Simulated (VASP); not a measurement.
A run of VASP 6.6.1:

INCAR

```
ALGO = Normal
EDIFF = 1E-8
ENCUT = 400
GGA = PS
GGA_COMPAT = F
ISIF = 2
ISMEAR = -1
LASPH = T
LCHARG = F
LEFG = T
LREAL = F
LWAVE = F
NBANDS = 17
NELM = 120
PREC = Accurate
SIGMA = 0.02
```

File KPOINTS:

```
k-points
0
Gamma
  8 8 8
```

Contents of POSCAR:

```
SnTe
1.0
    0.0000000000      3.1508500000      3.1508500000
    3.1508500000      0.0000000000      3.1508500000
    3.1508500000      3.1508500000      0.0000000000
Sn Te
1 1
Direct
    0.0000000000      0.0000000000      0.0000000000
    0.5000000000      0.5000000000      0.5000000000
```

Potentials or basis: VASP PAW PBE potentials, release 64 (Sn_d, Te).

The run is started by

```bash
$ cat potpaw_PBE.64/Sn_d/POTCAR potpaw_PBE.64/Te/POTCAR > POTCAR
$ mpirun -np 1 vasp_std > vasp.out
```

Hardware: 1 thread of Intel(R) Xeon(R) Processor (Emerald Rapids), with other jobs on the host.

Task: Estimate the wall time of this run.

Result: Run time: 27 s on 1 thread of Intel(R) Xeon(R) Processor (Emerald Rapids), with other jobs on the host, peak memory 0.18 GiB. Counts: scf iterations 16, k points 29.
